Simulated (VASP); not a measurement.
A run of VASP 6.6.1 is set up as follows.

Contents of INCAR:

```
PREC = Accurate
ENCUT = 500
EDIFF = 1E-6
ISMEAR = 0
SIGMA = 0.2
LREAL = F
LASPH = T
NELM = 120
ALGO = Normal
ISIF = 2
LWAVE = F
LCHARG = F
GGA = PE
NBANDS = 24
GGA_COMPAT = F
```

File KPOINTS:

```
regular mesh
0
Gamma
  4 4 2
```

The input POSCAR:

```
SiSbSe
1.0
    5.4834052147      0.0000000000      0.0000000000
    0.0000000000      5.4834052147      0.0000000000
    0.0000000000      0.0000000000      5.2336631030
Si Sb Se
2 2 2
Direct
    0.5000000000      0.5000000000      0.5000000000
    0.5000000000      0.5000000000      0.0000000000
    0.0000000000      0.5000000000      0.0000000000
    0.5000000000      0.0000000000      0.0000000000
    0.0000000000      0.0000000000      0.2543112233
    0.0000000000      0.0000000000      0.7456887767
```

Potentials or basis: VASP PAW PBE potentials, release 64 (Si, Sb, Se).

The run is started by

```console
$ cat potpaw_PBE.64/Si/POTCAR potpaw_PBE.64/Sb/POTCAR potpaw_PBE.64/Se/POTCAR > POTCAR
$ mpirun -np 1 vasp_std > vasp.out
```

Question: What does it give for the band gap on the k mesh?

Answer: Zero (bands 15 and 16 overlap by 0.57 eV).

Question: Predict the largest force.

Answer: 0.009 eV/Å.

Question: What does it give for the pressure?

Answer: 0.5 GPa.

Stress tensor (GPa, compression positive):
```
0.56 0.00 0.00
0.00 0.56 0.00
0.00 0.00 0.43
```

Caveat: the k points lie up to 0.60 Å⁻¹ apart, too coarse for converged energies and pressures of a metal; spin-orbit coupling is left out, which moves the levels of the heavy elements.

Cost: the PBE single point behind this (6 atoms in its input) took 48 s (wall time) on one MPI rank of Intel Xeon (Emerald Rapids). The host was shared with other jobs, which can slow a run.
